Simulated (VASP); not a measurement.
SrAl2O2:

```xyz
5
Lattice="3.0709 0.0000 0.0000 -1.5354 2.6595 0.0000 0.0000 0.0000 8.2728" Properties=species:S:1:pos:R:3 pbc="T T T"
Sr    0.0000    0.0000    0.0000
Al    0.0000    1.7730    5.2129
Al    1.5354    0.8865    3.0599
O     0.0000    1.7730    1.9901
O     1.5354    0.8865    6.2827
```

The cell was generated, and may not be a known phase.

- Program: VASP 6.6.1
- Task: relaxation of cell and atoms
- Functional: PBE
- Potentials or basis: VASP PAW PBE potentials, release 64 (Sr_sv, Al, O)
- Cutoff: 600 eV
- k mesh: 12 × 12 × 6
- Occupations: gaussian, width 0.1 eV
- Spin: no spin polarisation

At the start: pressure -0.5 GPa; volume 13.51 Å³/atom.

Question: Where does the relaxation end?

Answer: Over 10 steps the energy falls by 2.1 meV/atom and the volume is 13.48 Å³/atom (-0.2 %); space group P-3m1 (No. 164, to 0.1 Å) before and after.

Step by step:
| step | energy change (eV) | largest force (eV/Å) | pressure (GPa) | volume (Å³) |
| --- | --- | --- | --- | --- |
| 1 | 0.0000 | 0.1638 | -0.55 | 67.56 |
| 2 | -0.0052 | 0.1188 | 0.18 | 67.11 |
| 3 | -0.0063 | 0.0814 | 0.71 | 66.81 |
| 4 | -0.0092 | 0.0612 | 0.26 | 67.17 |
| 5 | -0.0095 | 0.0756 | 0.10 | 67.32 |
| 6 | -0.0103 | 0.0325 | -0.10 | 67.47 |
| 7 | -0.0104 | 0.0186 | -0.20 | 67.54 |
| 8 | -0.0106 | 0.0011 | 0.06 | 67.37 |
| 9 | -0.0106 | 0.0030 | 0.04 | 67.38 |
| 10 | -0.0106 | 0.0064 | 0.01 | 67.40 |

Final structure:
```
CELL_PARAMETERS angstrom
3.05357 0.00000 0.00000
-1.52679 2.64447 0.00000
0.00000 0.00000 8.34612
ATOMIC_POSITIONS crystal
Sr 0.00000 0.00000 0.00000
Al 0.33333 0.66667 0.63136
Al 0.66667 0.33333 0.36865
O 0.33333 0.66667 0.24491
O 0.66667 0.33333 0.75509
```

Run time: the PBE cell relaxation behind this (5 atoms in its input) took 35 min on one MPI rank of Intel Xeon 8259CL. The command was `mpirun -np 1 vasp_std > vasp.out`. The host was shared with other jobs, which can slow a run.
